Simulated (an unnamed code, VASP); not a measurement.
Cu2H3: VASP beside the unnamed code

```
Cu H
1.0
     2.77199    0.00000    0.00000
     0.00000    4.81453    0.00000
     0.00000    0.00000    4.96327
Cu H
2 3
Cartesian
  1.3860 2.4073 2.4816
  1.3860 0.0000 2.4816
  0.0000 0.0000 2.4816
  1.3860 0.0000 0.0000
  0.0000 0.0000 0.0000
```

Change from the starting cell: species swapped into the Zr3Cd2 type (Pmmm, No. 47).

Alike in both runs: functional PBE; k mesh 6 × 4 × 4; occupations gaussian, width 0.1 eV; no spin polarisation.

The unnamed code relaxed the structure, and its values are those at the end. VASP's run is a single point on that final structure, the one shown.

```csv
,VASP,unnamed code
version,VASP 6.6.1,unnamed code
potentials or method,"VASP PAW PBE potentials, release 64 (Cu, H)","scalar-relativistic, plane waves, PAW"
plane-wave cutoff (eV),520,420
valence electrons in the cell,25,41
```

VASP gave:

```
gap on the k mesh at the Fermi level (eV) : none
pressure (GPa)                            : 0.0
```

Task: Which values does the unnamed code return?

Result: gap on the k mesh at the Fermi level (eV): none; pressure (GPa): 0.1.

A gap of «none» marks a metal or a gap that the smearing closes. VASP's potentials hold 25 valence electrons a cell and the unnamed code's 41, so a difference there can come from the potentials and not from the codes.

The k mesh is coarse, so the values compare programs but aren't converged.

How long it took:

- unnamed code: 30 s of wall time on 1 thread of an Arm Neoverse V2, started by `dft run input.yaml --threads 1 --pin off --max-ram 2560MiB --backend cpu --events-out ev --progress --plain --runs-dir out`.

Each time is that of a single run on a shared host, so it is rough. The unnamed code's time covers its whole relaxation, of 9 steps. The unnamed code was a development build.
